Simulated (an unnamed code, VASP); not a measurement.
## Two plane-wave programs on ZrVOs3

Contents of POSCAR:

```
ZrVOs3
1.0
    4.0306963755      0.0000000000      0.0000000000
    0.0000000000      4.0306963755      0.0000000000
    0.0000000000      0.0000000000      4.0306963755
Zr V Os
1 1 3
Direct
    0.0000000000      0.0000000000      0.0000000000
    0.5000000000      0.5000000000      0.5000000000
    0.0000000000      0.5000000000      0.5000000000
    0.5000000000      0.0000000000      0.5000000000
    0.5000000000      0.5000000000      0.0000000000
```

File INCAR.step1:

```
SYSTEM = ZrVOs3
PREC = Accurate
ENCUT = 600
ISMEAR = 0
SIGMA = 0.1
LREAL = .FALSE.
LASPH = .TRUE.
NELM = 100
GGA = PE
ALGO = Normal
EDIFF = 1E-4
LWAVE = .TRUE.
LCHARG = .FALSE.
```

The input INCAR.step2:

```
SYSTEM = ZrVOs3
PREC = Accurate
ENCUT = 600
EDIFF = 1E-6
ISMEAR = 0
SIGMA = 0.1
LREAL = .FALSE.
LASPH = .TRUE.
NELM = 100
ALGO = Normal
ISIF = 3
LWAVE = .FALSE.
LCHARG = .FALSE.
METAGGA = R2SCAN
LMIXTAU = .TRUE.
IBRION = 2
NSW = 90
EDIFFG = -0.04
ISTART = 1
```

The input KPOINTS:

```
Automatic mesh
0
G
  4 4 4
  0 0 0
```

Input for the unnamed code:

```yaml
crystal:
  lattice:
    - [4.0306963755, 0.0, 0.0]
    - [0.0, 4.0306963755, 0.0]
    - [0.0, 0.0, 4.0306963755]
  atoms:
    - { symbol: Zr, position: [0.0, 0.0, 0.0] }
    - { symbol: V, position: [0.5, 0.5, 0.5] }
    - { symbol: Os, position: [0.0, 0.5, 0.5] }
    - { symbol: Os, position: [0.5, 0.0, 0.5] }
    - { symbol: Os, position: [0.5, 0.5, 0.0] }
basis:
  ecutwfc: 500
kpoints:
  mp_grid: { grid: [4, 4, 4] }
hamiltonian:
  xc: r2scan
scf:
  occupations: { method: gaussian, width: 0.1 }
  lower_state_search: "off"
output:
  forces: true
  stress: true
  eigenvalues: true
relax:
  adjacent_minimum: "off"
  f_tol: 0.04
  max_steps: 70
  cell: { stress_tol: 0.4 }
```

Alike in both runs: task relaxation of cell and atoms; functional r2SCAN; k mesh 4 × 4 × 4; occupations gaussian, width 0.1 eV; no spin polarisation.

|  | VASP | unnamed code |
| --- | --- | --- |
| version | VASP 6.6.1 | unnamed code |
| potentials or method | VASP PAW PBE potentials, release 64 (Zr_sv, V_sv, Os), cutoff 600 eV | scalar-relativistic, plane waves, PAW |
| valence electrons in the cell | 49 | 73 |

|  | VASP | unnamed code | unnamed code less VASP |
| --- | --- | --- | --- |
| gap on the k mesh at the Fermi level, each at its own relaxed structure (eV) | none | none | - |
| relaxed volume (Å³/atom) | 17.71 | 17.57 | -0.138 |
| relaxed cell length with the largest relative difference (Å) | 4.457 | 4.445 | -0.0116 |

VASP's potentials were made for PBE, not for r2SCAN. A gap of «none» marks a metal or a gap that the smearing closes. VASP's potentials hold 49 valence electrons a cell and the unnamed code's 73, so a difference there can come from the potentials and not from the codes.

The k mesh is coarse, so the values compare programs but aren't converged. Spin-orbit coupling is off throughout. Noted on VASP's run: the volume moved by over 15 %.

Cost of the runs:

- unnamed code: 39 s of wall time on 1 thread of an Arm Neoverse V2, started by `dft run input.yaml --threads 1 --pin off --max-ram 2560MiB --backend cpu --events-out ev --progress --plain --runs-dir out`.

Each time is that of a single run on a shared host, so it is rough. The unnamed code's time covers its whole relaxation, of 6 steps. The unnamed code was a development build.
